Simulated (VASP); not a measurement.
A run of VASP 6.6.1 is set up as follows.

POSCAR

```
WS2
1.0
    3.0212968337      0.0000000000      0.0000000000
   -1.5106484168      2.6165198104      0.0000000000
    0.0000000000      0.0000000000     30.8325707176
W S
1 2
Direct
    0.3333333333      0.6666666667      0.2918991116
    0.6666666667      0.3333333333      0.3443367190
    0.6666666667      0.3333333333      0.2394615041
```

File INCAR.step1:

```
SYSTEM = WS2
PREC = Accurate
ENCUT = 520
EDIFF = 1E-5
ISMEAR = 0
SIGMA = 0.01
LREAL = .False.
LASPH = .True.
NELM = 60
ALGO = Normal
ISIF = 2
LWAVE = .True.
LDIPOL = .True.
IDIPOL = 3
DIPOL = 0.5 0.5 0.292
NBANDS = 20
GGA = PE
```

File INCAR.step2:

```
SYSTEM = WS2
PREC = Accurate
ENCUT = 520
EDIFF = 1E-6
ISMEAR = 0
SIGMA = 0.01
LREAL = .False.
LASPH = .True.
NELM = 60
ALGO = Normal
ISIF = 2
LWAVE = .False.
LCHARG = .True.
LDIPOL = .True.
IDIPOL = 3
DIPOL = 0.5 0.5 0.292
GGA = PE
LHFCALC = .True.
HFSCREEN = 0.2079
PRECFOCK = Normal
LELF = .True.
LVHAR = .True.
LVACPOTAV = .True.
NBANDS = 20
ISTART = 1
```

The input KPOINTS:

```
Automatic mesh
0
Gamma
  6 6 1
  0 0 0
```

Potentials or basis: VASP PAW PBE potentials, release 64 (W_sv, S).

Run with:

```bash
$ cat potpaw_PBE.64/W_sv/POTCAR potpaw_PBE.64/S/POTCAR > POTCAR
$ cp INCAR.step1 INCAR
$ mpirun -np 1 vasp_std > vasp.out
$ cp INCAR.step2 INCAR
$ mpirun -np 1 vasp_std > vasp.out
```

Question: What does it give for the band gap on the k mesh?

Answer: 2.36 eV (least direct gap 3.23 eV).

Question: Predict the ionisation potential of the upper face.

Answer: 5.92 eV.

Question: Predict the largest force.

Answer: 0.282 eV/Å.

Forces in eV/Å, atoms in the order of the input:
```
W    0.000  0.000  0.000
S    0.000  0.000 -0.282
S    0.000  0.000  0.282
```

Caveat: the cell differs from its parent crystal (strain -5.0%); the PAW data sets were made with another functional, which shifts forces and pressure a little; spin-orbit coupling is left out, which moves the levels of the heavy elements.

Run time: the HSE06 single point behind this (3 atoms in its input) took 26 min of wall time on one MPI rank of Intel Xeon 8259CL. The host was shared, so the time is rough.
